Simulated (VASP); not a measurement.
Si5Mo2, 7 atoms in the cell. The structure is hexagonal, space group P-6m2 (No. 187). Conventional cell: a = 6.257 Å, b = 6.257 Å, c = 4.690 Å, α = 90.00°, β = 90.00°, γ = 120.00°. Within 3.1 Å of Si (site symmetry -6m2) lie 2 Si at 2.35 Å. Within 3.0 Å of Si (site symmetry mm2) lie 2 Si at 2.25 Å and 1 Mo at 2.31 Å. Si (site symmetry -6m2) has 8 Si at 2.35 to 3.17 Å within 3.2 Å. Mo (site symmetry -6m2) has 2 Mo at 2.35 Å within 3.1 Å. Within 3.1 Å of Mo (site symmetry -6m2) lie 3 Si at 2.31 Å and 2 Mo at 2.35 Å. The cell was generated, and may not be a known phase.

| Quantity | Value |
| --- | --- |
| Program | VASP 6.6.1 |
| Task | single point |
| Functional | PBE |
| Potentials or basis | VASP PAW PBE potentials, release 64 (Si, Mo_sv) |
| Cutoff | 500 eV |
| k mesh | 4 × 4 × 3 |
| Occupations | gaussian, width 0.2 eV |
| Spin | no spin polarisation |
| Dipole correction | no |
| Further INCAR settings | ALGO = Normal; EDIFF = 1e-06; NBANDS = 33 |

Potentials or basis: VASP PAW PBE potentials, release 64 (Si, Mo_sv).

Command:

```console
$ cat potpaw_PBE.64/Si/POTCAR potpaw_PBE.64/Mo_sv/POTCAR > POTCAR
$ mpirun -np 1 vasp_std > vasp.out
```

Hardware: 1 thread of Intel Xeon 8481C (shared host).

Problem. Estimate the wall time of this run.

Solution. Run time: 49 s on 1 thread of Intel Xeon 8481C (shared host), peak memory 0.27 GiB. Counts: scf iterations 16, k points 8.
